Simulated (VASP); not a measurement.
# TaMoSeS3 (an interface model) in VASP: single point with PBEsol+D3(BJ)

Aim: the single point of TaMoSeS3 (an interface model) with PBEsol+D3(BJ).

Everything below comes from runs of VASP 6.6.1. Logs are shortened: lines on timing, memory, paths and dates and some standing lists are left out, and cuts for length are marked.

## (1) The cell of the first run

The cell holds layers of an interface, 6 atoms: a = 3.176 Å, b = 3.176 Å, c = 24.520 Å, α = 90.00°, β = 90.00°, γ = 120.00°.

## (2) Single point, PBEsol+D3(BJ)

INCAR

```
ALGO = Normal
DIPOL = 0.5 0.5 0.499
EDIFF = 1E-6
ENCUT = 400
GGA = PS
GGA_COMPAT = F
IDIPOL = 3
ISIF = 2
ISMEAR = 0
IVDW = 12
LASPH = T
LCHARG = T
LDIPOL = T
LELF = T
LREAL = F
LVACPOTAV = T
LVHAR = T
LWAVE = F
NBANDS = 34
NELM = 120
NELMDL = -8
PREC = Accurate
SIGMA = 0.04
```

KPOINTS

```
k-points
0
Gamma
  12 12 1
```

POSCAR

```
TaMoSeS3
1.0
    3.1756095861      0.0000000000      0.0000000000
   -1.5878047931      2.7501585741      0.0000000000
    0.0000000000      0.0000000000     24.5200000000
S Ta Mo Se
3 1 1 1
Direct
    0.6666666667      0.3333333333      0.3170592490
    0.6666666667      0.3333333333      0.4471094219
    0.0000000000      0.0000000000      0.5506811740
    0.3333333333      0.6666666667      0.3825197376
    0.3333333333      0.6666666667      0.6126350793
    0.0000000000      0.0000000000      0.6822465616
```

Potentials or basis: VASP PAW PBE potentials, release 64 (S, Ta_pv, Mo_sv, Se).

The run is started by

```sh
$ cat potpaw_PBE.64/S/POTCAR potpaw_PBE.64/Ta_pv/POTCAR potpaw_PBE.64/Mo_sv/POTCAR potpaw_PBE.64/Se/POTCAR > POTCAR
$ mpirun -np 1 vasp_std > vasp.out
```

OUTCAR:

```text
EDIFF = 1E-6
   ENCUT = 400
   GGA = PS
   ISIF = 2
   ISMEAR = 0
   IVDW = 12
   LASPH = T
   LREAL = F
   NELM = 120
   NELMDL = -8
   PREC = Accurate
 IVDW          = 12

 ion  position               nearest neighbor table
   1  0.667  0.333  0.317-   4 2.44   4 2.44   4 2.44
   2  0.667  0.333  0.447-   4 2.42   4 2.42   4 2.42
   3  0.000  0.000  0.551-   5 2.38   5 2.38   5 2.38
   4  0.333  0.667  0.383-   2 2.42   2 2.42   2 2.42   1 2.44   1 2.44   1 2.44
   5  0.333  0.667  0.613-   3 2.38   3 2.38   3 2.38   6 2.50   6 2.50   6 2.50
   6  0.000  0.000  0.682-   5 2.50   5 2.50   5 2.50

  LATTYP: Found a hexagonal cell.
 ALAT       =     3.1756095861
 C/A-ratio  =     7.7213521799

  Lattice vectors:

 A1 = (   3.1756095861,   0.0000000000,   0.0000000000)
 A2 = (  -1.5878047931,   2.7501585741,   0.0000000000)
 A3 = (   0.0000000000,   0.0000000000,  24.5200000000)

Analysis of symmetry for initial positions (statically):
=====================================================================
 Subroutine PRICEL returns:
 Original cell was already a primitive cell.

 Routine SETGRP: Setting up the symmetry group for a
 hexagonal supercell.

 Subroutine GETGRP returns: Found  6 space group operations
 (whereof  6 operations were pure point group operations)
 out of a pool of 24 trial point group operations.

The static configuration has the point symmetry C_3v.

Analysis of symmetry for dynamics (positions and initial velocities):
=====================================================================
 Subroutine PRICEL returns:
 Original cell was already a primitive cell.

 Routine SETGRP: Setting up the symmetry group for a
 hexagonal supercell.

 Subroutine GETGRP returns: Found  6 space group operations
 (whereof  6 operations were pure point group operations)
 out of a pool of 24 trial point group operations.

The dynamic configuration has the point symmetry C_3v.

 Subroutine INISYM returns: Found  6 space group operations
 (whereof  6 operations are pure point group operations),
 and found     1 'primitive' translations

----------------------------------------------------------------------------------------

                                     Primitive cell

  volume of cell :     214.1437

  direct lattice vectors                    reciprocal lattice vectors
     3.175609586  0.000000000  0.000000000     0.314900170  0.181807698  0.000000000
    -1.587804793  2.750158574  0.000000000     0.000000000  0.363615396  0.000000000
     0.000000000  0.000000000 24.520000000     0.000000000  0.000000000  0.040783034

  length of vectors
     3.175609586  3.175609586 24.520000000     0.363615396  0.363615396  0.040783034

  position of ions in fractional coordinates (direct lattice)
     0.666666667  0.333333333  0.317059249
     0.666666667  0.333333333  0.447109422
     0.000000000  0.000000000  0.550681174
     0.333333333  0.666666667  0.382519738
     0.333333333  0.666666667  0.612635079
     0.000000000  0.000000000  0.682246562

  ion indices of the primitive-cell ions
   primitive index   ion index
                 1           1
                 2           2
                 3           3
                 4           4
                 5           5
                 6           6

----------------------------------------------------------------------------------------

 KPOINTS: k-points

Automatic generation of k-mesh.
 Grid dimensions read from file:
 generate k-points for:   12   12    1

 Generating k-lattice:

  Cartesian coordinates                     Fractional coordinates (reciprocal lattice)
     0.026241681  0.015150642  0.000000000     0.083333333  0.000000000  0.000000000
     0.000000000  0.030301283  0.000000000     0.000000000  0.083333333  0.000000000
     0.000000000  0.000000000  0.040783034     0.000000000  0.000000000  1.000000000

  Length of vectors
     0.030301283  0.030301283  0.040783034

  Shift w.r.t. Gamma in fractional coordinates (k-lattice)
     0.000000000  0.000000000  0.000000000

 Subroutine IBZKPT returns following result:
 ===========================================

 Found     19 irreducible k-points:

 Following reciprocal coordinates:
            Coordinates               Weight
  0.000000  0.000000  0.000000      1.000000
  0.083333 -0.000000  0.000000      6.000000
  0.166667 -0.000000  0.000000      6.000000
  0.250000 -0.000000  0.000000      6.000000
  0.333333 -0.000000  0.000000      6.000000
  0.416667 -0.000000  0.000000      6.000000
[... 11 lines left out ...]
  0.333333  0.250000  0.000000     12.000000
  0.333333  0.333333  0.000000      2.000000
   k-points           NKPTS =     19   k-points in BZ     NKDIM =     19   number of bands    NBANDS=     34
   number of dos      NEDOS =    301   number of ions     NIONS =      6
   total plane-waves  NPLWV =  92160
   dimension x,y,z NGX =    24 NGY =   24 NGZ =  160
   dimension x,y,z NGXF=    48 NGYF=   48 NGZF=  320
   ions per type =               3   1   1   1
   NGX,Y,Z   is equivalent  to a cutoff of  12.56, 12.56, 10.85 a.u.
   NGXF,Y,Z  is equivalent  to a cutoff of  25.13, 25.13, 21.70 a.u.
 SYSTEM =  unknown system
   PREC   = accura    normal or accurate (medium, high low for compatibility)
   ISTART =      0    job   : 0-new  1-cont  2-samecut
   ICHARG =      2    charge: 1-file 2-atom 10-const
   ISPIN  =      1    spin polarized calculation?
   LNONCOLLINEAR =      F non collinear calculations
   LSORBIT =      F    spin-orbit coupling
   LASPH  =      T    aspherical Exc in radial PAW
   ENCUT  =  400.0 eV  29.40 Ry    5.42 a.u.   5.18  5.18 39.99*2*pi/ulx,y,z
   NELM   =    120;   NELMIN=  2; NELMDL= -8     # of ELM steps
   EDIFF  = 0.1E-05   stopping-criterion for ELM
   LREAL  =      F    real-space projection
[... 7 lines left out ...]
   TEBEG  =    0.0;   TEEND  =   0.0 temperature during run
   PSTRESS=    0.0 pullay stress
   NELECT =      49.0000    total number of electrons
   NUPDOWN=      -1.0000    fix difference up-down
   EMIN   =  10.00;   EMAX   =-10.00  energy-range for DOS
   EFERMI =   0.00;   METHOD = LEGACY
   ISMEAR =     0;   SIGMA  =   0.04  broadening in eV -4-tet -1-fermi 0-gaus
   EFERMI_NEDOS =   21; number of points for ismear=-14 and -15
   IALGO  =     38    algorithm
   IMIX   =      4    mixing-type and parameters
     AMIX     =   0.40;   BMIX     =  1.00
     AMIX_MAG =   1.60;   BMIX_MAG =  1.00
  volume/ion in A,a.u.               =      35.69       240.85
  Fermi-wavevector in a.u.,A,eV,Ry     =   1.001317  1.892215 13.641698  1.002637
  Thomas-Fermi vector in A             =   2.133732
   LORBIT       =      0    0 simple, 1 ext, 2 COOP (PROOUT), +10 PAW based schemes
   GGA     = PS    functional components
   LHFCALC =     F    Hartree Fock is set to
   AEXX    =    0.0000 exact exchange contribution
   IVDW    =    12    specifies the selected vdW correction
   LEPSILON=     F    determine dielectric tensor
   LRPA    =     F    only Hartree local field effects (RPA)
 non-spin polarized calculation
 Gauss-broadening in eV      SIGMA  =   0.04
  energy-cutoff  :      400.00
  volume of cell :      214.14
 maximum number of plane-waves:      3918
 NGX is ok and might be reduce to    24
   NGX = 11   NGY = 11   NGZ = 79

 dipolmoment           0.000000      0.000000      0.970652 electrons x Angstroem

 number of electron      49.0000002 magnetization

 dipolmoment           0.000000      0.000000     -0.058864 electrons x Angstroem

 Free energy of the ion-electron system (eV)
  ---------------------------------------------------
  ext. energy  EPLUGINS =         0.00000000
  ---------------------------------------------------
  free energy    TOTEN  =       -46.93129503 eV

  energy without entropy =      -46.92976494  energy(sigma->0) =      -46.93052998

 E-fermi :   0.5502     XC(G=0):  -5.9619

 val. band max:        0.5309373345   @ k =   0.4167   0.0833   0.0000
 cond. band min:       0.6511563120   @ k =   0.1667   0.0833   0.0000
 fundamental gap:      0.1202189775
 Fermi energy:         0.5502139428

 k-point     1 :       0.0000    0.0000    0.0000
  band No.  band energies     occupation
      1     -60.6125      2.00000
      2     -34.8589      2.00000
      3     -34.5786      2.00000
      4     -34.5786      2.00000
      5     -33.5863      2.00000
      6     -33.3500      2.00000
[... 26 lines left out ...]
     33       4.2828      0.00000
     34       4.8766      0.00000

 k-point     2 :       0.0833   -0.0000    0.0000
  band No.  band energies     occupation
      1     -60.6098      2.00000
      2     -34.8536      2.00000
      3     -34.6053      2.00000
      4     -34.5846      2.00000
      5     -33.5796      2.00000
      6     -33.3849      2.00000
[... 26 lines left out ...]
     33       4.5162      0.00000
     34       5.0489      0.00000

 k-point     3 :       0.1667   -0.0000    0.0000
  band No.  band energies     occupation
      1     -60.6026      2.00000
      2     -34.8387      2.00000
      3     -34.6780      2.00000
      4     -34.6011      2.00000
      5     -33.5612      2.00000
      6     -33.4789      2.00000
[... 26 lines left out ...]
     33       5.0575      0.00000
     34       5.4694      0.00000
[... 519 lines left out ...]
 k-point    18 :       0.3333    0.2500    0.0000
  band No.  band energies     occupation
      1     -60.5692      2.00000
      2     -34.9010      2.00000
      3     -34.7814      2.00000
      4     -34.7697      2.00000
      5     -33.7626      2.00000
      6     -33.6115      2.00000
[... 26 lines left out ...]
     33       6.4766      0.00000
     34       7.1295      0.00000

 k-point    19 :       0.3333    0.3333    0.0000
  band No.  band energies     occupation
      1     -60.5678      2.00000
      2     -34.8719      2.00000
      3     -34.8266      2.00000
      4     -34.7670      2.00000
      5     -33.7237      2.00000
      6     -33.6713      2.00000
[... 26 lines left out ...]
     33       6.6014      0.00000
     34       7.1091      0.00000

------------------------ aborting loop because EDIFF is reached ----------------------------------------

 Edisp (eV)   -2.07495

 E8    (eV) :    -1.3734

  FORCE on cell =-STRESS in cart. coord.  units (eV):
  Direction    XX          YY          ZZ          XY          YZ          ZX
  --------------------------------------------------------------------------------------
  -------------------------------------------------------------------------------------
  Total       2.81353     2.81353     0.05609    -0.00000     0.00000     0.00000
  in kB      21.05023    21.05023     0.41967    -0.00000     0.00000     0.00000
  external pressure =       14.17 kB  Pullay stress =        0.00 kB

 VOLUME and BASIS-vectors are now :
 -----------------------------------------------------------------------------
  energy-cutoff  :      400.00
  volume of cell :      214.14
      direct lattice vectors                 reciprocal lattice vectors
     3.175609586  0.000000000  0.000000000     0.314900170  0.181807698  0.000000000
    -1.587804793  2.750158574  0.000000000     0.000000000  0.363615396  0.000000000
     0.000000000  0.000000000 24.520000000     0.000000000  0.000000000  0.040783034

 POSITION                                       TOTAL-FORCE (eV/Angst)
 -----------------------------------------------------------------------------------
      1.58780      0.91672      7.77429        -0.000000     -0.000000     -0.022849
      1.58780      0.91672     10.96312         0.000000      0.000000      0.022505
      0.00000      0.00000     13.50270        -0.000000     -0.000000     -0.001460
     -0.00000      1.83344      9.37938        -0.000000      0.000000     -0.009476
     -0.00000      1.83344     15.02181         0.000000      0.000000     -0.037954
      0.00000      0.00000     16.72869        -0.000000      0.000000      0.049234
 -----------------------------------------------------------------------------------
    total drift:                                0.000000      0.000000      0.000126

  FREE ENERGIE OF THE ION-ELECTRON SYSTEM (eV)
  ---------------------------------------------------
  free  energy   TOTEN  =       -49.0062443621 eV

  energy  without entropy=      -49.0047142750  energy(sigma->0) =      -49.00547932

 vacuum level on the upper side and lower side of the slab         5.316         6.534
```

Wall time 7.9 min (1 thread of Intel Xeon 8259CL, shared host); peak memory 0.37 GiB.

Results:

```yaml
Free_energy: -49.0062 eV
Largest_force: 0.049 eV/Å
Band_gap_on_the_k_mesh: zero (an odd number of electrons rules out a gap without spin polarisation)
Dispersion_energy_per_atom: -0.346 eV
```

Forces in eV/Å, atoms in the order of the input:
```
S    0.000  0.000 -0.023
S    0.000  0.000  0.023
S    0.000  0.000 -0.001
Ta   0.000  0.000 -0.009
Mo   0.000  0.000 -0.038
Se   0.000  0.000  0.049
```

Caveat: the PAW data sets were made with another functional, which shifts forces and pressure a little; spin-orbit coupling is left out, which moves the levels of the heavy elements; an odd number of electrons without spin polarisation forces a metal; a magnetic or distorted state may lie lower.

The gap in the log of VASP goes by the Fermi energy; the results here count the filled bands.